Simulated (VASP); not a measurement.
## TePtS: single point with LDA

The system is TePtS, a slab with vacuum.

```xyz
3
Lattice="3.7734 0.0000 0.0000 -1.8867 3.2678 0.0000 0.0000 0.0000 30.1058" Properties=species:S:1:pos:R:3 pbc="T T T"
Pt    0.0000    0.0000    9.0774
S     0.0000    2.1786   10.2812
Te    1.8867    1.0893    7.6414
```

* Program: VASP 6.6.1
* Task: single point
* Functional: LDA
* Potentials or basis: VASP PAW LDA potentials, release 64 (Pt, S, Te)
* Cutoff: 520 eV
* k mesh: 6 × 6 × 1
* Occupations: gaussian, width 0.01 eV
* Spin: no spin polarisation
* Dipole correction: yes
* Further INCAR settings: ALGO = Normal; EDIFF = 1e-07; NBANDS = 18

```yaml
Largest_force: 0.578 eV/Å
Band_gap_on_the_k_mesh: 0.92 eV (least direct gap 1.45 eV)
```

Forces on the atoms (eV/Å):
```
Pt   0.000  0.000  0.090
S    0.000  0.000 -0.578
Te   0.000  0.000  0.488
```

Levels at points of the mesh, in eV from the valence-band top:
| k point | band 9 | band 10 | band 11 | band 12 | band 13 | band 14 |
| --- | --- | --- | --- | --- | --- | --- |
| (0.00, 0.00, 0.00) | -0.46 | 0.00 | 0.00 | 2.94 | 2.94 | 4.00 |
| (0.50, 0.00, 0.00) | -2.19 | -1.86 | -1.35 | 2.15 | 2.53 | 3.96 |

Wall time 2.4 min on 1 thread of Intel Xeon 8259CL, on a shared host, peak memory 0.36 GiB.

Caveat: spin-orbit coupling is left out, which moves the levels of the heavy elements.
